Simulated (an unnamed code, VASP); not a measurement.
## One calculation of BN, two programs

The input INCAR:

```
SYSTEM = BN
ALGO = Normal ; DIPOL = 0.5 0.5 0.500
EDIFF = 1E-6 ; ENCUT = 520
GGA = PE ; GGA_COMPAT = .FALSE.
IDIPOL = 3 ; ISIF = 2
ISMEAR = 0 ; LASPH = .TRUE.
LCHARG = .FALSE. ; LDIPOL = .TRUE.
LREAL = .FALSE. ; LWAVE = .FALSE.
NBANDS = 11 ; NELM = 120
NELMDL = -8 ; PREC = Accurate
SIGMA = 0.02
```

Contents of KPOINTS:

```
k-points
0
G
  12 12 1
  0 0 0
```

The input POSCAR:

```
BN
1.0
    2.4690000000      0.0000000000      0.0000000000
   -1.2345000000      2.1382167219      0.0000000000
    0.0000000000      0.0000000000     28.0000000000
B N
1 1
Direct
    0.3333333333      0.6666666667      0.5101964286
    0.6666666667      0.3333333333      0.4898035714
```

Input for the unnamed code:

```yaml
crystal:
  lattice:
    - [2.469, 0.0, 0.0]
    - [-1.2345, 2.1382167219, 0.0]
    - [0.0, 0.0, 28.0]
  atoms:
    - { symbol: B, position: [0.3333333333, 0.6666666667, 0.5101964286] }
    - { symbol: "N", position: [0.6666666667, 0.3333333333, 0.4898035714] }
  periodic: [true, true, false]
basis:
  ecutwfc: 420
kpoints:
  mp_grid: { grid: [12, 12, 1] }
hamiltonian:
  xc: pbe
scf:
  occupations: { method: gaussian, width: 0.02 }
output:
  forces: true
  stress: true
  eigenvalues: true
```

Alike in both runs: task single point; functional PBE; k mesh 12 × 12 × 1; occupations gaussian, width 0.02 eV; no spin polarisation.

|  | VASP | unnamed code |
| --- | --- | --- |
| version | VASP 6.6.1 | unnamed code |
| potentials or method | VASP PAW PBE potentials, release 64 (B, N) | scalar-relativistic, plane waves, PAW |
| plane-wave cutoff (eV) | 520 | 420 |
| valence electrons in the cell | 8 | 8 |

|  | VASP | unnamed code | unnamed code less VASP |
| --- | --- | --- | --- |
| gap on the k mesh at the Fermi level (eV) | 1.15 | 1.14 | -0.006 |
| least direct gap on the mesh (eV) | 1.15 | 1.14 | -0.006 |
| rms of the force components (eV/Å) | 4.768 | 4.778 | +0.0093 |

Atom by atom the forces differ by 0.009 eV/Å (rms over components). The functional is the same, so the differences come from potentials, cutoffs and numerics.

Run times:

|  | unnamed code | VASP |
| --- | --- | --- |
| wall time | 1.5 s | not given |
| run on | 1 thread | 1 core |
| processor | AMD EPYC 9R45 (Zen 5) | Intel Xeon 8259CL |
| launch command | `dft run input.yaml --threads 1 --pin off --max-ram 3072MiB --backend cpu --events-out ev --progress --plain --runs-dir out` | `mpirun -np 1 vasp_std > vasp.out` |

Each run was timed once on a host shared with other jobs, which can slow it. A run may also have computed things that aren't shown. The unnamed code was a development build. These times show the scale of the cost.
